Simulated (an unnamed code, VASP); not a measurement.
One calculation of Mg3Zr, two programs

```
Mg Zr
1.0
    -0.00046    3.51934    3.52015
     3.52078   -0.00112    3.52080
     3.52060    3.51982   -0.00094
Mg Zr
3 1
Direct
  0.00671 0.99614 0.00049
  0.24720 0.26283 0.22733
  0.74549 0.77220 0.73951
  0.51901 0.48867 0.50700
```

Alike in both runs: task single point; functional LDA; k mesh 5 × 5 × 5; occupations gaussian, width 0.05 eV; no spin polarisation.

|  | VASP | unnamed code |
| --- | --- | --- |
| version | VASP 6.6.1 | unnamed code |
| potentials or method | VASP PAW LDA potentials, release 64 (Mg, Zr_sv) | plane waves, PAW |
| plane-wave cutoff (eV) | 520 | 420 |
| valence electrons in the cell | 18 | 42 |

The unnamed code gave:

```
pressure (GPa)                                                : -2.8
traceless stress, the component that is largest in VASP (GPa) : -0.38
rms of the force components (eV/Å)                            : 0.356
```

Problem. Estimate VASP's values.

Solution. Pressure (GPa): -3.2; traceless stress, the component that is largest in VASP (GPa): -0.38; rms of the force components (eV/Å): 0.358.

LDA's correlation is that of Perdew and Zunger in VASP and of Perdew and Wang (1992) in the unnamed code. Atom by atom the forces differ by 0.003 eV/Å (rms over components). VASP's potentials hold 18 valence electrons a cell and the unnamed code's 42, so a difference there can come from the potentials and not from the codes.
